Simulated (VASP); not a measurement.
Write the native input for VASP 6.6.1 that does the following.

```
Task                   : single point
Functional             : PBE
Dispersion             : D3(BJ)
Potentials or basis    : VASP PAW PBE potentials, release 64 (O, Hf_pv, Cl)
Cutoff                 : 520 eV
k mesh                 : 9 × 9 × 1
Occupations            : gaussian, width 0.05 eV
Spin                   : collinear spin
Starting moments       : [0.0, 0.0, 0.0, 0.0, 0.0, 0.0, 1.0] μB
Dipole correction      : yes
Further INCAR settings : ALGO = Normal; EDIFF = 1e-06; NBANDS = 38; NELMDL = -8
```

The structure of Hf2ClO4 lies in POSCAR:

```
Hf2ClO4
1.0
    3.5874453701      0.0000000000      0.0000000000
   -1.7937226850      3.1068188252      0.0000000000
    0.0000000000      0.0000000000     21.4612281329
O Hf Cl
4 2 1
Direct
    0.0000000000      0.0000000000      0.1863826234
    0.3333333333      0.6666666667      0.2546251504
    0.6666666667      0.3333333333      0.3182215794
    0.0000000000      0.0000000000      0.3895969085
    0.6666666667      0.3333333333      0.2205038869
    0.3333333333      0.6666666667      0.3527665830
    0.0000000000      0.1666666667      0.5060860481
```

One way to write it, as run:

INCAR

```
  PREC = Accurate
  ENCUT = 520
  EDIFF = 1E-6
  ISMEAR = 0
  SIGMA = 0.05
  LREAL = F
  LASPH = T
  NELM = 200
  ALGO = Normal
  ISIF = 2
  LWAVE = F
  LCHARG = F
  ISPIN = 2
  MAGMOM = 0 0 0 0 0 0 1
  LORBIT = 11
  LMAXMIX = 4
  LDIPOL = T
  IDIPOL = 3
  DIPOL = 0.5 0.5 0.318
  GGA = PE
  IVDW = 12
  NBANDS = 38
  GGA_COMPAT = F
  NELMDL = -8
```

KPOINTS

```
regular mesh
0
Gamma
  9 9 1
```

Potentials or basis: VASP PAW PBE potentials, release 64 (O, Hf_pv, Cl).

Run with:

```console
$ cat potpaw_PBE.64/O/POTCAR potpaw_PBE.64/Hf_pv/POTCAR potpaw_PBE.64/Cl/POTCAR > POTCAR
$ mpirun -np 1 vasp_std > vasp.out
```

Results of the run:

| Quantity | Value |
| --- | --- |
| Largest force | 0.816 eV/Å |
| Band gap on the k mesh | zero (filled and empty bands overlap) |
| Net moment | 1.00 μB per cell |
| Site moments | O +0.00, +0.01, +0.12 (each value once); Hf -0.00, +0.01; Cl +0.65 μB |
| Valence electrons inside the program's atomic spheres | O 5.03, 5.13, 5.12, 5.00; Hf 8.18, 8.13; Cl 4.93 |
| Dispersion energy per atom | -0.159 eV |

Caveat: spin-orbit coupling is left out, which moves the levels of the heavy elements.

Wall time 17 min on 1 thread of AMD EPYC 9R45 96-Core Processor (Zen 5), with other jobs on the host, peak memory 0.77 GiB.
